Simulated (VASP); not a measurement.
Crystal: TaTiAlWC4.

```
CELL_PARAMETERS angstrom
-4.36405 4.36405 0.00000
-4.36405 0.00000 4.36405
0.00000 4.36405 4.36405
ATOMIC_POSITIONS crystal
C 0.75164 0.75528 0.74730
C 0.24877 0.75095 0.75573
C 0.75022 0.24906 0.74929
C 0.75751 0.74950 0.25055
C 0.25561 0.24799 0.74596
C 0.24466 0.75374 0.24577
C 0.75154 0.24328 0.25531
C 0.24614 0.25525 0.24964
Al 0.99985 0.99521 0.99748
Al 0.00347 0.50075 0.99500
Ti 0.50487 0.00500 0.99229
Ti 0.99680 0.50157 0.49850
Ta 0.00333 0.99763 0.49948
Ta 0.50387 0.50406 0.99601
W 0.50144 0.99854 0.49435
W 0.49999 0.50552 0.49696
```

```yaml
Program: VASP 6.6.1
Task: relaxation of cell and atoms
Functional: PBE
Potentials_or_basis: VASP PAW PBE potentials, release 64 (C, Al, Ti_sv, Ta_pv, W_sv)
Cutoff: 600 eV
k_mesh: 3 × 3 × 3
Occupations: gaussian, width 0.1 eV
Spin: no spin polarisation
```

At the start: pressure 0.4 GPa; volume 10.39 Å³/atom.

Question: Where does the relaxation end?

Answer: Over 8 steps the energy falls by 9.1 meV/atom and the volume is 10.38 Å³/atom (-0.1 %); space group Cm (No. 8, to 0.1 Å) before, Imma (No. 74, to 0.1 Å).

Step by step:
```tsv
step	energy change (eV)	largest force (eV/Å)	pressure (GPa)	volume (Å³)
1	0.0000	1.0391	0.36	166.23
2	-0.1277	0.3182	-1.14	166.78
3	-0.1282	0.2746	-1.08	166.74
4	-0.1390	0.1045	1.63	165.15
5	-0.1412	0.1342	0.85	165.61
6	-0.1441	0.1070	-0.50	166.36
7	-0.1449	0.0755	-0.09	166.12
8	-0.1459	0.0345	-0.03	166.09
```

Final structure:
```
C Al Ti Ta W
1.0
    -4.36150    4.36599   -0.02334
    -4.33811    0.00008    4.33795
     0.02331    4.36600    4.36140
C Al Ti Ta W
8 2 2 2 2
Cartesian
  -6.5172 6.5660 6.5034
  -4.3187 4.3633 6.5299
  -4.3479 6.5644 4.3344
  -6.5290 4.3620 4.3176
  -2.1617 4.3624 4.3477
  -4.3478 2.1609 4.3348
  -4.3765 4.3637 2.1347
  -2.1788 2.1618 2.1653
  -4.3166 4.3627 8.6907
  -2.1524 4.3662 6.5204
  -2.1692 6.5427 4.3462
  -2.1651 2.1828 4.3465
  0.0025 2.1786 2.1761
  -4.3372 6.5475 6.5166
  -2.1791 4.3628 2.1653
  -4.3522 4.3620 4.3350
```

Caveat: the k points lie up to 0.42 Å⁻¹ apart in the final cell.

The PBE cell relaxation behind this (16 atoms in its input) took 54 min on one MPI rank of Intel Xeon 8259CL. Launch command: `mpirun -np 1 vasp_std > vasp.out`. The host was shared, so the time is rough.
